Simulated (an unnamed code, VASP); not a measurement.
## NaTiPt3: VASP beside the unnamed code

```xyz
5
Lattice="4.3208 0.0000 0.0000 0.0000 4.3208 0.0000 0.0000 0.0000 4.3208" Properties=species:S:1:pos:R:3 pbc="T T T"
Na    0.0000    0.0000    0.0000
Ti    2.1604    2.1604    2.1604
Pt    0.0000    2.1604    2.1604
Pt    2.1604    0.0000    2.1604
Pt    2.1604    2.1604    0.0000
```

Change from the starting cell: species swapped into the SmBRh3 type (Pm-3m, No. 221).

Alike in both runs: task relaxation of cell and atoms; functional PBE; k mesh 4 × 4 × 4; occupations gaussian, width 0.1 eV; no spin polarisation.

|  | VASP | unnamed code |
| --- | --- | --- |
| version | VASP 6.6.1 | unnamed code |
| potentials or method | VASP PAW PBE potentials, release 64 (Na_pv, Ti_sv, Pt), cutoff 600 eV | scalar-relativistic, plane waves, PAW |
| valence electrons in the cell | 49 | 75 |

VASP gave:

* gap on the k mesh at the Fermi level, each at its own relaxed structure (eV): none
* relaxed volume (Å³/atom): 21.72
* relaxed cell length with the largest relative difference (Å): 4.771

Problem. Estimate the unnamed code's values.

Solution. gap on the k mesh at the Fermi level, each at its own relaxed structure (eV): none; relaxed volume (Å³/atom): 21.68; relaxed cell length with the largest relative difference (Å): 4.768.

A gap of «none» marks a metal or a gap that the smearing closes. VASP's potentials hold 49 valence electrons a cell and the unnamed code's 75, so a difference there can come from the potentials and not from the codes.

The k mesh is coarse, so the values compare programs but aren't converged. Neither program's run includes spin-orbit coupling. Noted on VASP's run: the volume moved by over 15 %.

Cost of the runs:

- unnamed code: 17 s of wall time on 1 thread of an Arm Neoverse V2, started by `dft run input.yaml --threads 1 --pin off --max-ram 2048MiB --backend cpu --events-out ev --progress --plain --runs-dir out`.

Each run was timed once on a host shared with other jobs, which can slow it. The unnamed code's time covers its whole relaxation, of 8 steps. The unnamed code was a development build.
